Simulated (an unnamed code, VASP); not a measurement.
# K in VASP and in the unnamed code

The input INCAR:

```
  ALGO = Normal
  EDIFF = 1E-6
  ENCUT = 520
  GGA = PE
  ISIF = 2
  ISMEAR = -1
  LASPH = T
  LCHARG = F
  LREAL = F
  LWAVE = F
  NBANDS = 16
  NELM = 60
  PREC = Accurate
  SIGMA = 0.1
```

Contents of KPOINTS:

```
k-points
0
Gamma
  8 8 8
```

POSCAR

```
K
1.0
    0.0000000000      4.5342265846      4.5342265846
    4.5342265846      0.0000000000      4.5342265846
    4.5342265846      4.5342265846      0.0000000000
K
2
Direct
   -0.1250000000     -0.1250000000     -0.1250000000
    0.1250000000      0.1250000000      0.1250000000
```

Input for the unnamed code:

```yaml
crystal:
  lattice:
    - [0.0, 4.5342265846, 4.5342265846]
    - [4.5342265846, 0.0, 4.5342265846]
    - [4.5342265846, 4.5342265846, 0.0]
  atoms:
    - { symbol: K, position: [-0.125, -0.125, -0.125] }
    - { symbol: K, position: [0.125, 0.125, 0.125] }
kpoints:
  mp_grid: { grid: [8, 8, 8] }
scf:
  occupations: { method: fermi_dirac, width: 0.1 }
hamiltonian:
  xc: pbe
  pseudopotentials: { kind: all_electron, lapw: { basis_error: 0.001 } }
output:
  forces: true
  stress: true
  eigenvalues: true
  populations: true
```

Change from the starting cell: volume scaled by 0.84, LAPW.

Alike in both runs: task single point; functional PBE; k mesh 8 × 8 × 8; occupations fermi-dirac, width 0.1 eV; no spin polarisation.

|  | VASP | unnamed code |
| --- | --- | --- |
| version | VASP 6.6.1 | unnamed code |
| potentials or method | VASP PAW PBE potentials, release 64 (K_sv), cutoff 520 eV | all-electron LAPW, scalar-relativistic |

```csv
,VASP,unnamed code,unnamed code less VASP
pressure (GPa),0.3,0.3,+0.01
```

The unnamed code ran all-electron here, and VASP with PAW potentials.

Run times:

- unnamed code: 4.2 s of wall time on 1 thread of an Arm Neoverse V1, started by `dft run input.yaml --threads 1 --pin off --max-ram 2048MiB --backend cpu --events-out ev --progress --plain --runs-dir out`.

Each run was timed once on a shared host, so it is rough. A run may also have computed things that aren't shown. The unnamed code was a development build.
